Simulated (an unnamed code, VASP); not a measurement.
Two plane-wave programs on Zr2N

File INCAR:

```
PREC = Accurate
ENCUT = 600
EDIFF = 1E-6
ISMEAR = 0
SIGMA = 0.1
LREAL = False
LASPH = True
NELM = 60
ALGO = Normal
ISIF = 3
LWAVE = False
LCHARG = False
GGA = PS
IBRION = 2
NSW = 100
EDIFFG = -0.005
```

KPOINTS

```
regular mesh
0
Gamma
  4 4 6
```

POSCAR

```
Zr2N
1.0
    5.4130027300      0.0000000000      0.0000000000
    0.0000000000      5.4130027300      0.0000000000
    0.0000000000      0.0000000000      3.3077891900
Zr N
4 2
Direct
    0.3259762733      0.3302880135     -0.0138191363
    0.7508676848      0.7159950624      0.0077671073
    0.7360126760      0.2045516556      0.5031921235
    0.1706450476      0.7685083770      0.5176613548
   -0.0028484746      0.0261731792      0.0007240633
    0.4914629825      0.5078844023      0.5302345695
```

Input for the unnamed code:

```yaml
crystal:
  lattice:
    - [5.41300273, 0.0, 0.0]
    - [0.0, 5.41300273, 0.0]
    - [0.0, 0.0, 3.30778919]
  atoms:
    - { symbol: Zr, position: [0.3259762733, 0.3302880135, -0.0138191363] }
    - { symbol: Zr, position: [0.7508676848, 0.7159950624, 0.0077671073] }
    - { symbol: Zr, position: [0.736012676, 0.2045516556, 0.5031921235] }
    - { symbol: Zr, position: [0.1706450476, 0.768508377, 0.5176613548] }
    - { symbol: "N", position: [-0.0028484746, 0.0261731792, 0.0007240633] }
    - { symbol: "N", position: [0.4914629825, 0.5078844023, 0.5302345695] }
basis:
  ecutwfc: 420
kpoints:
  mp_grid: { grid: [4, 4, 6] }
hamiltonian:
  xc: pbesol
scf:
  occupations: { method: gaussian, width: 0.1 }
output:
  forces: true
  stress: true
  eigenvalues: true
relax:
  adjacent_minimum: "off"
  f_tol: 0.005
  max_steps: 100
  cell: { stress_tol: 0.05 }
```

Alike in both runs: task relaxation of cell and atoms; functional PBEsol; k mesh 4 × 4 × 6; occupations gaussian, width 0.1 eV; no spin polarisation.

|  | VASP | unnamed code |
| --- | --- | --- |
| version | VASP 6.6.1 | unnamed code |
| potentials or method | VASP PAW PBE potentials, release 64 (Zr_sv, N), cutoff 600 eV | scalar-relativistic, plane waves, PAW |
| valence electrons in the cell | 58 | 58 |

```csv
,VASP,unnamed code,unnamed code less VASP
"gap on the k mesh at the Fermi level, each at its own relaxed structure (eV)",none,none,-
relaxed volume (Å³/atom),15.74,15.72,-0.017
relaxed length of the cell vector where the two differ most (Å),5.373,5.370,-0.0033
```

VASP's potentials were made for PBE, not for PBEsol. A gap of «none» marks a metal or a gap that the smearing closes.

How long it took:

|  | unnamed code | VASP |
| --- | --- | --- |
| wall time | 70 s | not given |
| run on | 1 thread | 1 core |
| processor | Intel Xeon 6975P-C (Granite Rapids) | Intel Xeon 6975P-C (Granite Rapids) |
| launch command | `dft run input.yaml --threads 1 --pin off --max-ram 2560MiB --backend cpu --events-out ev --progress --plain --runs-dir out` | `mpirun -np 1 vasp_std > vasp.out` |

Each time is that of a single run on a host shared with other jobs, which can slow it. The unnamed code's time covers its whole relaxation, of 9 steps. The unnamed code was a development build. These times show the scale of the cost.
